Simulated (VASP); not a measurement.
# AlN (a cell with a defect) in VASP: notebook, part 4 of 4

VASP 6.6.1. The steps go on from the part before.

### 5 Relaxation of the atoms, PBEsol

File INCAR:

```
SYSTEM = AlN
PREC = Accurate
ENCUT = 520
EDIFF = 1E-7
ISMEAR = -1
SIGMA = 0.05
LREAL = Auto
LASPH = .True.
NELM = 120
ALGO = Normal
ISIF = 2
LWAVE = .False.
LCHARG = .False.
GGA = PS
IBRION = 2
NSW = 100
EDIFFG = -0.03
ISYM = -1
GGA_COMPAT = .False.
NELMIN = 4
KPAR = 1
```

File KPOINTS:

```
explicit points
1
Reciprocal
  0.25000000   0.25000000   0.25000000 1
```

File POSCAR:

```
AlN
1.0
    9.3414480000      0.0000000000      0.0000000000
    0.0000000000     10.7865750000      0.0000000000
    0.0000000000      0.0000000000      9.9670570000
Al N
47 47
Direct
    0.1677280000      0.0797370000      0.2478290000
    0.1660060000      0.0876410000      0.7470160000
    0.0025200000      0.3322080000      0.2501340000
    0.9995190000      0.3344270000      0.7458120000
    0.4975670000      0.0823750000      0.2488100000
    0.4994060000      0.0831020000      0.7472190000
    0.3343550000      0.3338570000      0.2475990000
    0.3297990000      0.3328280000      0.7459280000
    0.1648430000      0.5844260000      0.2464480000
    0.1656530000      0.5808080000      0.7468370000
    0.0007230000      0.8338360000      0.2487680000
    0.9983890000      0.8337880000      0.7485900000
    0.8322780000      0.0856660000      0.2471020000
    0.8325840000      0.0823220000      0.7472940000
    0.6673340000      0.3299470000      0.2500350000
    0.6664380000      0.3325080000      0.7475840000
    0.5049550000      0.5840800000      0.2482530000
    0.4996750000      0.5855630000      0.7481120000
    0.3325830000      0.8319760000      0.2477420000
    0.3323370000      0.8308630000      0.7504570000
    0.8331570000      0.5804480000      0.2437840000
    0.8342360000      0.5843100000      0.7483940000
    0.6699470000      0.8327070000      0.2487110000
    0.6673540000      0.8340190000      0.7493620000
    0.0000360000      0.1667250000      0.4982400000
    0.0031710000      0.1659110000      0.9948990000
    0.3304120000      0.1644000000      0.4980310000
    0.3342520000      0.1635620000      0.9993240000
    0.1666220000      0.4167500000      0.4954720000
    0.1673580000      0.4165710000      0.9970310000
    0.9978380000      0.6666950000      0.4976130000
    0.0031600000      0.6709750000      0.0003810000
    0.6642100000      0.1674120000      0.5003640000
    0.6675130000      0.1668560000      0.9987540000
    0.4989350000      0.4183660000      0.9981450000
    0.3334990000      0.6628910000      0.4987650000
    0.3335230000      0.6651960000      0.9997710000
    0.1652190000      0.9165650000      0.4961620000
    0.1672860000      0.9171030000      0.9986600000
    0.8365260000      0.4155680000      0.5034690000
    0.8327030000      0.4207480000      0.9990790000
    0.6618140000      0.6674830000      0.4979700000
    0.6687790000      0.6676990000      0.9997880000
    0.4979010000      0.9183680000      0.4996480000
    0.5001000000      0.9166020000      0.9994800000
    0.8333810000      0.9156380000      0.4964720000
    0.8333970000      0.9175470000      0.0001110000
    0.9986220000      0.1643570000      0.1879480000
    0.0001280000      0.1675600000      0.6890330000
    0.3310820000      0.1684990000      0.1889120000
    0.3345950000      0.1630920000      0.6867730000
    0.1689530000      0.4185090000      0.1918860000
    0.1646860000      0.4177420000      0.6919290000
    0.9985720000      0.6643900000      0.1910320000
    0.0012090000      0.6646890000      0.6878930000
    0.6637580000      0.1667820000      0.1889760000
    0.6665360000      0.1642820000      0.6904550000
    0.4998710000      0.4185200000      0.1928430000
    0.3332350000      0.6669340000      0.1880310000
    0.3323810000      0.6664400000      0.6846460000
    0.1664180000      0.9190260000      0.1897000000
    0.1712540000      0.9180630000      0.6889180000
    0.8359850000      0.4139070000      0.1852020000
    0.8301500000      0.4166570000      0.6905820000
    0.6680090000      0.6621000000      0.1850430000
    0.6695240000      0.6654920000      0.6903850000
    0.5001180000      0.9153030000      0.1868840000
    0.4987230000      0.9184460000      0.6915200000
    0.8328160000      0.9203860000      0.1920730000
    0.8384190000      0.9150970000      0.6927020000
    0.1662400000      0.0831970000      0.4416300000
    0.1667040000      0.0805310000      0.9413060000
    0.0029210000      0.3332380000      0.4391540000
    0.0005960000      0.3340410000      0.9396680000
    0.5022540000      0.0842820000      0.4386350000
    0.5026630000      0.0819820000      0.9365990000
    0.3341210000      0.3354500000      0.4368360000
    0.3317850000      0.3322030000      0.9404310000
    0.1683340000      0.5839220000      0.4392430000
    0.1685540000      0.5855720000      0.9401480000
    0.9963930000      0.8315490000      0.4404300000
    0.0025240000      0.8321470000      0.9390740000
    0.8354710000      0.0799640000      0.4433970000
    0.8310210000      0.0818410000      0.9403100000
    0.6644290000      0.3319360000      0.4382340000
    0.6680100000      0.3336390000      0.9366840000
    0.5004060000      0.5829060000      0.4415990000
    0.4988680000      0.5834740000      0.9431960000
    0.3342550000      0.8320110000      0.4390980000
    0.3313690000      0.8330640000      0.9408200000
    0.8348350000      0.5845170000      0.4380980000
    0.8318350000      0.5847370000      0.9381900000
    0.6688030000      0.8334190000      0.4406660000
    0.6645410000      0.8363130000      0.9367590000
```

Potentials or basis: VASP PAW PBE potentials, release 64 (Al, N).

Command:

```sh
cat potpaw_PBE.64/Al/POTCAR potpaw_PBE.64/N/POTCAR > POTCAR
mpirun -np 4 vasp_std > vasp.out
```

OUTCAR:

```text
SYSTEM = AlN
   PREC = Accurate
   ENCUT = 520
   EDIFF = 1E-7
   ISMEAR = -1
   LREAL = Auto
   LASPH = .True.
   NELM = 120
   ISIF = 2
   GGA = PS
   IBRION = 2
   NSW = 100
   EDIFFG = -0.03
   ISYM = -1
   NELMIN = 4

 ion  position               nearest neighbor table
   1  0.168  0.080  0.248-  61 1.83  50 1.89  48 1.92  71 1.93  38 3.04  39 3.04  27 3.06  28 3.06
                            11 3.08   5 3.08  19 3.08  25 3.09  26 3.10   3 3.13  13 3.13   7 3.15
   2  0.166  0.088  0.747-  49 1.86  51 1.87  62 1.92  72 1.94  26 3.02  27 3.03  25 3.05   8 3.06
                            28 3.08   4 3.08  38 3.11  39 3.11   6 3.11  14 3.12  12 3.15  20 3.18
   3  0.003  0.332  0.250-  73 1.88  63 1.90  52 1.90  48 1.91  29 3.03  25 3.05  30 3.09  40 3.10
                            13 3.10   7 3.10  21 3.11  26 3.11  41 3.11   9 3.11   1 3.13  15 3.13
   4  1.000  0.334  0.746-  53 1.86  49 1.89  64 1.90  74 1.93  40 2.99  25 3.06  29 3.07  26 3.08
                            10 3.08   2 3.08  30 3.08   8 3.09  22 3.11  41 3.11  16 3.11  14 3.13
   5  0.498  0.082  0.249-  75 1.89  56 1.90  67 1.91  50 1.91  28 3.05  45 3.06  44 3.06  27 3.06
                             1 3.08  33 3.09  34 3.09  15 3.11  19 3.11   7 3.11  13 3.13  23 3.14
   6  0.499  0.083  0.747-  68 1.86  51 1.86  57 1.88  76 1.89  44 3.04  33 3.04  27 3.07  28 3.07
                            45 3.09  34 3.09  16 3.11  24 3.11  14 3.11   2 3.11   8 3.13  20 3.14
   7  0.334  0.334  0.248-  58 1.88  50 1.88  52 1.88  77 1.89  29 3.06  35 3.06  30 3.08  28 3.08
                            27 3.09   3 3.10  15 3.11   5 3.11   9 3.13  17 3.13   1 3.15
   8  0.330  0.333  0.746-  53 1.87  51 1.92  78 1.94   2 3.06  29 3.06  30 3.06  27 3.07  10 3.08
                             4 3.09  35 3.11  28 3.12   6 3.13  16 3.14  18 3.15
   9  0.165  0.584  0.246-  54 1.86  52 1.87  59 1.90  79 1.92  32 3.03  37 3.05  29 3.07  30 3.08
[... 110 lines left out ...]
  81  0.996  0.832  0.440-  46 1.86  31 1.87  38 1.91  11 1.91
  82  0.003  0.832  0.939-  32 1.84  39 1.89  12 1.90  47 1.93
  83  0.835  0.080  0.443-  46 1.85  25 1.88  33 1.94  13 1.96
  84  0.831  0.082  0.940-  47 1.87  34 1.87  14 1.92  26 1.92
  85  0.664  0.332  0.438-  15 1.88  33 1.88  40 1.95
  86  0.668  0.334  0.937-  16 1.88  34 1.90  41 1.91  35 1.92
  87  0.500  0.583  0.442-  42 1.85  36 1.87  17 1.93
  88  0.499  0.583  0.943-  35 1.86  37 1.87  43 1.91  18 1.94
  89  0.334  0.832  0.439-  44 1.89  19 1.91  38 1.91  36 1.92
  90  0.331  0.833  0.941-  39 1.87  20 1.90  37 1.90  45 1.91
[... 294 lines left out ...]

------------------------ aborting loop because EDIFF is reached ----------------------------------------

  FORCE on cell =-STRESS in cart. coord.  units (eV):
  Direction    XX          YY          ZZ          XY          YZ          ZX
  --------------------------------------------------------------------------------------
  -------------------------------------------------------------------------------------
  Total       -1.6285254      0.2734638     -2.6128491      1.0333576      0.0097328      0.3178024
  in kB       -2.5980075      0.4362603     -4.1683118      1.6485288      0.0155269      0.5069943
  external PRESSURE =      -2.1100197 kB  Pullay stress =       0.0000000 kB
[... 365 lines left out ...]
  FREE ENERGIE OF THE ION-ELECTRON SYSTEM (eV)
  ---------------------------------------------------
  free  energy   TOTEN  =      -727.2583471515 eV

  energy  without entropy=     -727.1092417870  energy(sigma->0) =     -727.18379447

[... ionic steps 4 to 21 ...]

--------------------------------------- Ionic step       22  -------------------------------------------

 number of electron     375.9999986 magnetization

------------------------ aborting loop because EDIFF is reached ----------------------------------------
[... 251 lines left out ...]
--------------------------------------- Ionic step       24  -------------------------------------------

 number of electron     375.9999986 magnetization

 Free energy of the ion-electron system (eV)
  ---------------------------------------------------
  ext. energy  EPLUGINS =         0.00000000
  ---------------------------------------------------
  free energy    TOTEN  =      -727.73509333 eV

  energy without entropy =     -727.71052118  energy(sigma->0) =     -727.72280725

 E-fermi :   7.1876     XC(G=0): -10.9739

 val. band max:        7.0055219099   @ k =   0.2500   0.2500   0.2500
 cond. band min:       7.3683113291   @ k =   0.2500   0.2500   0.2500
 fundamental gap:      0.3627894191
 Fermi energy:         7.1875651465

 k-point     1 :       0.2500    0.2500    0.2500
  band No.  band energies     occupation
      1      -9.2773      2.00000
      2      -8.9276      2.00000
      3      -8.8024      2.00000
      4      -8.6922      2.00000
      5      -8.4921      2.00000
      6      -8.3626      2.00000
[... 192 lines left out ...]
    199      11.3083      0.00000
    200      11.3399      0.00000
 [bands above 200 left out]

------------------------ aborting loop because EDIFF is reached ----------------------------------------

  FORCE on cell =-STRESS in cart. coord.  units (eV):
  Direction    XX          YY          ZZ          XY          YZ          ZX
  --------------------------------------------------------------------------------------
  -------------------------------------------------------------------------------------
  Total        9.8987596     10.7833029     -1.5921793      0.2028595     -0.1163789     -0.1132901
  in kB       15.7916187     17.2027420     -2.5400241      0.3236244     -0.1856607     -0.1807331
  external PRESSURE =      10.1514456 kB  Pullay stress =       0.0000000 kB
[... 109 lines left out ...]
  FREE ENERGIE OF THE ION-ELECTRON SYSTEM (eV)
  ---------------------------------------------------
  free  energy   TOTEN  =      -727.7350933253 eV

  energy  without entropy=     -727.7105211756  energy(sigma->0) =     -727.72280725

 reached required accuracy - stopping structural energy minimisation
```

Wall time 26 min (4 MPI ranks of Intel Xeon 6975P-C (Granite Rapids), shared host); peak memory 0.39 GiB.

Results:

* Free energy: -727.7351 eV
* Energy gained by relaxing: 20.5 meV/atom
* Ionic steps: 24
* Pressure after relaxing: 1.0 GPa
* Largest force after relaxing: 0.024 eV/Å

Forces in eV/Å, atoms in the order of the input:
```
Al  -0.006 -0.002 -0.003
Al   0.004 -0.001  0.000
Al   0.001 -0.006  0.006
Al  -0.002  0.003 -0.002
Al   0.005 -0.005 -0.001
Al   0.002 -0.001  0.002
Al  -0.003  0.001  0.006
Al   0.003  0.017 -0.002
Al  -0.008  0.007  0.004
Al  -0.005  0.004  0.003
Al  -0.005 -0.002 -0.005
Al  -0.003 -0.005  0.005
Al   0.001 -0.008 -0.003
Al   0.000  0.005  0.003
Al   0.001  0.000  0.005
Al  -0.011  0.016 -0.006
Al   0.001  0.011 -0.006
Al   0.012 -0.007 -0.001
Al  -0.004 -0.003 -0.002
Al   0.003 -0.009 -0.001
Al   0.005  0.006  0.006
Al   0.001 -0.004 -0.002
Al   0.006 -0.001  0.005
Al  -0.004 -0.010  0.000
Al  -0.001  0.003  0.001
Al   0.001 -0.001  0.002
Al   0.004  0.016 -0.002
Al  -0.009  0.001  0.001
Al   0.004  0.002  0.001
Al  -0.001  0.000 -0.001
Al  -0.007 -0.003  0.000
Al  -0.002  0.000 -0.004
Al   0.003  0.018  0.000
Al   0.007  0.004  0.000
Al   0.004  0.005 -0.005
Al   0.012 -0.008 -0.003
Al  -0.003  0.004 -0.002
Al  -0.002 -0.004 -0.008
Al  -0.003 -0.003 -0.002
Al   0.009  0.015  0.003
Al   0.001 -0.002  0.001
Al   0.011 -0.003  0.007
Al   0.003  0.003  0.002
Al  -0.002 -0.008 -0.002
Al  -0.002 -0.002  0.002
Al   0.001 -0.008 -0.005
Al   0.008 -0.003  0.001
N    0.003 -0.002 -0.003
N    0.002 -0.004  0.000
N    0.000  0.003  0.001
N    0.006  0.002  0.003
N    0.004 -0.006 -0.005
N    0.004 -0.010  0.005
N   -0.004  0.003 -0.004
N    0.000 -0.001  0.009
N    0.000  0.001  0.002
N   -0.008  0.000  0.002
N   -0.002 -0.002 -0.001
N    0.000 -0.005 -0.002
N   -0.005 -0.006 -0.001
N   -0.005  0.010 -0.008
N    0.007  0.004 -0.003
N   -0.002 -0.003  0.004
N    0.002 -0.012  0.009
N    0.004  0.003  0.001
N   -0.007 -0.004  0.002
N   -0.003  0.001  0.004
N    0.001  0.006  0.007
N    0.009  0.003 -0.002
N    0.001  0.007 -0.005
N   -0.002  0.003 -0.002
N    0.005 -0.004  0.000
N   -0.001 -0.012 -0.001
N   -0.001 -0.004 -0.002
N   -0.006 -0.001  0.005
N    0.001  0.009  0.000
N    0.003 -0.003 -0.009
N    0.001 -0.002  0.011
N    0.001 -0.005  0.000
N    0.002  0.000 -0.004
N    0.001  0.006 -0.001
N    0.002  0.003 -0.002
N    0.002  0.002 -0.006
N   -0.002 -0.002  0.000
N   -0.012 -0.016 -0.006
N   -0.006 -0.004  0.005
N   -0.021 -0.004 -0.010
N    0.002  0.004  0.017
N    0.002  0.000  0.005
N   -0.010  0.004 -0.004
N   -0.001 -0.003 -0.005
N    0.002 -0.002  0.002
N   -0.006  0.004 -0.001
N    0.013  0.006 -0.003
```

Stress tensor (GPa, compression positive):
```
 1.58  0.03 -0.02
 0.03  1.72 -0.02
-0.02 -0.02 -0.25
```

The path:
| step | energy change (eV) | largest force (eV/Å) | pressure (GPa) |
| --- | --- | --- | --- |
| 1 | 0.0000 | 2.2443 | -0.21 |
| 2 | -1.2365 | 1.0164 | -0.02 |
| 3 | -1.4465 | 0.7655 | -0.24 |
| 4 | -1.6524 | 0.4821 | 0.03 |
| 5 | -1.6530 | 0.4741 | 0.04 |
| 6 | -1.7598 | 0.3830 | 0.26 |
| 7 | -1.7699 | 0.3750 | 0.36 |
| 8 | -1.8212 | 0.2452 | 0.51 |
| 9 | -1.8224 | 0.3292 | 0.55 |
| 10 | -1.8522 | 0.2058 | 0.67 |
| 11 | -1.8524 | 0.2079 | 0.69 |
| 12 | -1.8770 | 0.1706 | 0.79 |
| 13 | -1.8788 | 0.2308 | 0.83 |
| 14 | -1.8982 | 0.1329 | 0.93 |
| 15 | -1.8994 | 0.2080 | 0.96 |
| 16 | -1.9113 | 0.1203 | 1.01 |
| 17 | -1.9116 | 0.1459 | 1.01 |
| 18 | -1.9187 | 0.0778 | 1.02 |
| 19 | -1.9188 | 0.0888 | 1.03 |
| 20 | -1.9219 | 0.0604 | 1.03 |
| 21 | -1.9219 | 0.0579 | 1.03 |
| 22 | -1.9229 | 0.0325 | 1.02 |
| 23 | -1.9229 | 0.0305 | 1.02 |
| 24 | -1.9233 | 0.0236 | 1.02 |

Caveat: the PAW data sets were made with another functional, which shifts forces and pressure a little.

### 6 Overview

```tsv
task	level	spin	cell	grid for exact exchange (PRECFOCK)	share of exact exchange	screening parameter	pressure (GPa)	largest force (eV/Å)
single point	PBEsol	collinear	as given, atomic positions A	-	-	-	0.5	0.14
single point	HSE06	off	as given, atomic positions B	Fast	0.25	0.2079 1/Å	-0.9	0.45
relaxation of the atoms	PBEsol	off	atoms relaxed, atomic positions C	-	-	-	1.0	0.02
```

Alike in all rows: potentials or basis VASP PAW PBE potentials, release 64 (Al, N); k mesh 1 × 1 × 1, shifted; cutoff (eV) 520; smearing fermi-dirac 0.05 eV.

Caveats: the PAW data sets were made with another functional, which shifts forces and pressure a little.

Total energies depend on the potentials used, so only differences within one code and one set of settings carry meaning.
